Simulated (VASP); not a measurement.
VO2:

```xyz
6
Lattice="4.5072 0.0000 0.0000 0.0000 4.5072 0.0000 0.0000 0.0000 3.0444" Properties=species:S:1:pos:R:3 pbc="T T T"
V     2.2536    2.2536    1.5222
V     0.0000    0.0000    0.0000
O     0.9031    3.6041    1.5222
O     3.6041    0.9031    1.5222
O     3.1567    3.1567    0.0000
O     1.3505    1.3505    0.0000
```

Program: VASP 6.6.1. Alike in all runs: task single point; spin collinear, ferromagnetic start; cell as given; cutoff (eV) 600; smearing fermi-dirac 0.05 eV.

Order these runs on this cell by their pressure, lowest first.
A. level PBE+U; potentials or basis VASP PAW PBE potentials, release 64 (V_sv, O); U V d U = 1.0 eV; k mesh 6 × 6 × 9
B. level PBE; potentials or basis VASP PAW PBE potentials, release 64 (V_sv, O); k mesh 4 × 4 × 6
C. level LDA+U; potentials or basis VASP PAW LDA potentials, release 64 (V_sv, O); U V d U = 1.0 eV; k mesh 6 × 6 × 9
D. level BLYP+D3(BJ); potentials or basis VASP PAW PBE potentials, release 64 (V_sv, O); k mesh 6 × 6 × 9
E. level revPBE+D3(BJ); potentials or basis VASP PAW PBE potentials, release 64 (V_sv, O); k mesh 6 × 6 × 9

C (-20.5 GPa), E (-11.8 GPa), D (-10.0 GPa), B (-8.4 GPa), A (-4.6 GPa).

Caveats: the PAW data sets were made with another functional, which shifts forces and pressure a little (at least some runs); the stress differs along the axes, from -23 to -6 GPa (at least some runs); the stress differs along the axes, from -33 to -14 GPa (at least some runs); the cell stands under tension (at least some runs); the stress differs along the axes, from -20 to -3 GPa (at least some runs); the stress differs along the axes, from -21 to -5 GPa (at least some runs).

Wall times with 6 atoms in the input: revPBE+D3(BJ) single point, 94 s; PBE single point, 95 s; BLYP+D3(BJ) single point, 1.8 min; LDA+U single point, 8.1 min; PBE+U single point, 8.4 min. They ran on one MPI rank of various AMD EPYC and Intel Xeon processors. Launch command: `mpirun -np 1 vasp_std > vasp.out`. Each time covers all that its run computed. The hosts were shared with other jobs.
